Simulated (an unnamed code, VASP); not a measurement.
**Si3IrRu in VASP and in the unnamed code**

```xyz
5
Lattice="4.5541 0.0000 0.0000 0.0000 4.5541 0.0000 0.0000 0.0000 4.5541" Properties=species:S:1:pos:R:3 pbc="T T T"
Si    2.2771    0.0000    0.0000
Si    0.0000    2.2771    0.0000
Si    0.0000    0.0000    2.2771
Ru    2.2771    2.2771    2.2771
Ir    0.0000    0.0000    0.0000
```

Change from the starting cell: species swapped into the NaOsO3 type (Pm-3m, No. 221).

Alike in both runs: functional PBE; k mesh 4 × 4 × 4; occupations gaussian, width 0.2 eV; no spin polarisation.

The unnamed code relaxed the structure, and its values are those at the end. VASP's run is a single point on that final structure, the one shown.

|  | VASP | unnamed code |
| --- | --- | --- |
| version | VASP 6.6.1 | unnamed code |
| potentials or method | VASP PAW PBE potentials, release 64 (Si, Ru_pv, Ir), cutoff 500 eV | scalar-relativistic, plane waves, PAW |
| valence electrons in the cell | 35 | 45 |

|  | VASP | unnamed code | unnamed code less VASP |
| --- | --- | --- | --- |
| gap on the k mesh at the Fermi level (eV) | none | none | - |
| pressure (GPa) | 0.3 | 0.1 | -0.18 |

A gap of «none» marks a metal or a gap that the smearing closes. VASP's potentials hold 35 valence electrons a cell and the unnamed code's 45, so a difference there can come from the potentials and not from the codes.

Neither program's run includes spin-orbit coupling.

Time and hardware:

- unnamed code: 11 s of wall time on 1 thread of an AMD EPYC 7R43 (Zen 3), started by `dft run input.yaml --threads 1 --pin off --max-ram 2560MiB --backend cpu --events-out ev --progress --plain --runs-dir out`.

Each run was timed once on a host shared with other jobs, which can slow it. The unnamed code's time covers its whole relaxation, of 8 steps. The unnamed code was a development build. These times show the scale of the cost.
